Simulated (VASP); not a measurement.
**Cr: relaxation of shape and atoms at fixed volume with PBE**

Cr:

```
CELL_PARAMETERS angstrom
2.42129 0.00000 0.00000
-1.21065 2.09690 0.00000
0.00000 0.00000 4.32269
ATOMIC_POSITIONS crystal
Cr 0.33333 0.66667 0.25000
Cr 0.66667 0.33333 0.75000
```

This isn't the form of Cr at room conditions, which is bcc.

- Program: VASP 6.6.1
- Task: relaxation of shape and atoms at fixed volume
- Functional: PBE
- Potentials or basis: VASP PAW PBE potentials, release 64 (Cr_pv)
- Cutoff: 600 eV
- k mesh: 17 × 17 × 9
- Occupations: fermi-dirac, width 0.1 eV
- Spin: no spin polarisation
- Dipole correction: no
- Further INCAR settings: ALGO = Normal; EDIFF = 1e-06; IBRION = 2; EDIFFG = -0.005; NSW = 50; ISIF = 4

```yaml
Energy_gained_by_relaxing: 0.3 meV/atom
Ionic_steps: 3
Pressure_after_relaxing: 22.7 GPa
Band_gap_on_the_k_mesh: zero (bands 12 and 13 overlap by 1.35 eV)
```

Step by step:
```
step  energy change (eV)  largest force (eV/Å)  pressure (GPa)  volume (Å³)
   1              0.0000                0.0000           22.84        21.95
   2             -0.0006                0.0000           22.64        21.95
   3             -0.0006                0.0000           22.67        21.95
```

Final structure:
```xyz
2
Lattice="2.4263 0.0000 0.0000 -1.2132 2.1013 0.0000 0.0000 0.0000 4.3048" Properties=species:S:1:pos:R:3 pbc="T T T"
Cr    0.0000    1.4008    1.0762
Cr    1.2132    0.7004    3.2286
```

Levels at points of the mesh, in eV from the Fermi level:
| k point | band 10 | band 11 | band 12 | band 13 | band 14 | band 15 |
| --- | --- | --- | --- | --- | --- | --- |
| (0.00, 0.00, 0.00) | -0.42 | -0.42 | -0.05 | -0.03 | -0.03 | 1.14 |

Wall time 100 s on 1 thread of Intel(R) Xeon(R) Platinum 8259CL CPU @ 2.50GHz (Skylake/Cascade Lake) (shared host), peak memory 0.18 GiB.

Caveat: the run has no spin polarisation. Spin polarisation is off, so any magnetic state and its effect on volume and gap are missing.
